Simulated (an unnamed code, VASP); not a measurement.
One calculation of TaAs, two programs

```xyz
4
Lattice="-1.7218 1.7218 5.8679 1.7218 -1.7218 5.8679 1.7218 1.7218 -5.8679" Properties=species:S:1:pos:R:3 pbc="T T T"
Ta    0.0000    0.0000    5.8676
Ta    1.7218    0.0000    2.9336
As    0.0000    0.0000    0.9698
As    0.0000    1.7218    3.9037
```

Alike in both runs: functional LDA; k mesh 11 × 11 × 11; occupations fermi-dirac, width 0.05 eV; no spin polarisation; Hubbard terms Ta d U = 5.0 eV.

|  | VASP | unnamed code |
| --- | --- | --- |
| version | VASP 6.6.1 | unnamed code |
| potentials or method | VASP PAW LDA potentials, release 64 (Ta_pv, As) | unnamed-code PAW |
| plane-wave cutoff (eV) | 520 | 420 |
| valence electrons in the cell | 32 | 56 |
| task | single point | band structure |

|  | VASP | unnamed code | unnamed code less VASP |
| --- | --- | --- | --- |
| gap on the k mesh at the Fermi level (eV) | none | none | - |
| pressure (GPa) | 1.4 | -4.7 | -6.12 |
| traceless stress, the component that is largest in VASP (GPa) | -0.57 | 0.23 | +0.801 |
| rms of the force components (eV/Å) | 0.012 | 0.001 | -0.0113 |

LDA's correlation is that of Perdew and Zunger in VASP and of Perdew and Wang (1992) in the unnamed code. The programs project onto different local orbitals, so the same U acts differently, and such runs can settle in different states. Atom by atom the forces differ by 0.014 eV/Å (rms over components). A gap of «none» marks a metal or a gap that the smearing closes. VASP's potentials hold 32 valence electrons a cell and the unnamed code's 56, so a difference there can come from the potentials and not from the codes.

Neither program's run includes spin-orbit coupling.

Cost of the runs:

|  | VASP | unnamed code |
| --- | --- | --- |
| wall time | not given | 31 s |
| run on | 1 core | 2 threads |
| processor | Intel Xeon 8259CL | Arm Neoverse V2 |
| launch command | `mpirun -np 1 vasp_std > vasp.out` | `dft run input.yaml --threads 2 --pin off --max-ram 5632MiB --backend cpu --events-out ev --progress --plain --runs-dir out` |

Each run was timed once on a host shared with other jobs, which can slow it. A run may also have computed things that aren't shown. The unnamed code was a development build.
